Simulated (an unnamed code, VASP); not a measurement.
Two plane-wave programs on TiO2

File INCAR:

```
SYSTEM = TiO2
  PREC = Accurate
  ENCUT = 520
  EDIFF = 1E-6
  ISMEAR = 0
  SIGMA = 0.05
  LREAL = .False.
  LASPH = .True.
  NELM = 150
  ALGO = Normal
  ISIF = 2
  LWAVE = .False.
  LCHARG = .False.
  LMAXMIX = 4
  LDAU = .True.
  LDAUTYPE = 2
  LDAUL = 2 -1
  LDAUU = 4 0
  LDAUJ = 0 0
  LDAUPRINT = 1
  GGA = PE
  NBANDS = 33
```

The input KPOINTS:

```
regular mesh
0
Gamma
  8 8 8
  0 0 0
```

The input POSCAR:

```
TiO2
1.0
   -1.9086496194      1.9086496194      4.8899050332
    1.9086496194     -1.9086496194      4.8899050332
    1.9086496194      1.9086496194     -4.8899050332
Ti O
2 4
Direct
    0.0000000000      0.0000000000      0.0000000000
    0.7500000000      0.2500000000      0.5000000000
    0.1950026379      0.1950026379      0.0000000000
    0.9450026379      0.4450026379      0.5000000000
    0.5549973621      0.0549973621      0.5000000000
    0.8049973621      0.8049973621      0.0000000000
```

Input for the unnamed code:

```yaml
crystal:
  lattice:
    - [-1.9086496194, 1.9086496194, 4.8899050332]
    - [1.9086496194, -1.9086496194, 4.8899050332]
    - [1.9086496194, 1.9086496194, -4.8899050332]
  atoms:
    - { symbol: Ti, position: [0.0, 0.0, 0.0] }
    - { symbol: Ti, position: [0.75, 0.25, 0.5] }
    - { symbol: O, position: [0.1950026379, 0.1950026379, 0.0] }
    - { symbol: O, position: [0.9450026379, 0.4450026379, 0.5] }
    - { symbol: O, position: [0.5549973621, 0.0549973621, 0.5] }
    - { symbol: O, position: [0.8049973621, 0.8049973621, 0.0] }
basis:
  ecutwfc: 520.0
kpoints:
  mp_grid: { grid: [8, 8, 8] }
hamiltonian:
  xc: pbe
  pseudopotentials: { kind: paw, paw: { folder: soft_1 } }
  hubbard: { sites: [{ species: Ti, l: d, u_eff: 4.0 }] }
scf:
  occupations: { method: gaussian, width: 0.05 }
output:
  forces: true
  stress: true
  eigenvalues: true
```

Alike in both runs: task single point; functional PBE; k mesh 8 × 8 × 8; occupations gaussian, width 0.05 eV; no spin polarisation; Hubbard terms Ti d U = 4.0 eV.

|  | VASP | unnamed code |
| --- | --- | --- |
| version | VASP 6.6.1 | unnamed code |
| potentials or method | VASP PAW PBE potentials, release 64 (Ti_sv, O) | scalar-relativistic, plane waves, PAW |
| plane-wave cutoff (eV) | 520 | 520 |
| valence electrons in the cell | 48 | 48 |

The unnamed code gave:

| Quantity | Value |
| --- | --- |
| gap on the k mesh at the Fermi level (eV) | 2.81 |
| least direct gap on the mesh (eV) | 3.02 |
| pressure (GPa) | 7.0 |
| traceless stress, the component that is largest in VASP (GPa) | 12.25 |
| rms of the force components (eV/Å) | 0.895 |

**Question.** What did VASP give for the same quantities?

**Answer.** gap on the k mesh at the Fermi level (eV): 2.80; least direct gap on the mesh (eV): 3.02; pressure (GPa): 11.3; traceless stress, the component that is largest in VASP (GPa): 12.97; rms of the force components (eV/Å): 1.006.

The programs project onto different local orbitals, so the same U acts differently, and such runs can settle in different states. Atom by atom the forces differ by 0.111 eV/Å (rms over components).

Cost of the runs:

|  | unnamed code | VASP |
| --- | --- | --- |
| wall time | 12 s | not given |
| run on | 2 threads | 1 core |
| processor | Arm Neoverse V1 | Intel Xeon 8259CL |
| launch command | `dft run input.yaml --threads 2 --pin off --max-ram 4096MiB --backend cpu --events-out ev --progress --plain --runs-dir out` | `mpirun -np 1 vasp_std > vasp.out` |

Each time is that of a single run on a shared host, so it is rough. A run may also have computed things that aren't shown. The unnamed code was a development build. These times show the scale of the cost.
